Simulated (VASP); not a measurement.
A run of VASP 6.6.1 is set up as follows.

The input INCAR:

```
SYSTEM = Tc3Ge
PREC = Accurate
ENCUT = 500
EDIFF = 1E-6
ISMEAR = 1
SIGMA = 0.05
LREAL = .False.
LASPH = .True.
NELM = 120
ALGO = Normal
ISIF = 2
LWAVE = .False.
LCHARG = .False.
GGA = CA
NBANDS = 34
GGA_COMPAT = .False.
```

Contents of KPOINTS:

```
regular mesh
0
Gamma
  6 6 6
  0 0 0
```

POSCAR

```
Tc3Ge
1.0
    0.0000000000      3.0569500000      3.0569500000
    3.0569500000      0.0000000000      3.0569500000
    3.0569500000      3.0569500000      0.0000000000
Tc Ge
3 1
Direct
    0.2500000000      0.2500000000      0.2500000000
    0.7500000000      0.7500000000      0.7500000000
    0.5000000000      0.5000000000      0.5000000000
    0.0000000000      0.0000000000      0.0000000000
```

Potentials or basis: VASP PAW LDA potentials, release 64 (Tc_pv, Ge_d).

Launch:

```console
$ cat potpaw_LDA.64/Tc_pv/POTCAR potpaw_LDA.64/Ge_d/POTCAR > POTCAR
$ mpirun -np 1 vasp_std > vasp.out
```

(1) What does it give for the band gap on the k mesh?

(2) Predict the pressure.

Results:

(1) zero (an odd number of electrons rules out a gap without spin polarisation).

(2) -10.1 GPa.

Caveat: the cell stands under tension.

Timing: the LDA single point behind this (4 atoms in its input) needed 35 s (wall time) on one MPI rank of Intel Xeon 8259CL. The host was shared with other jobs, which can slow a run.
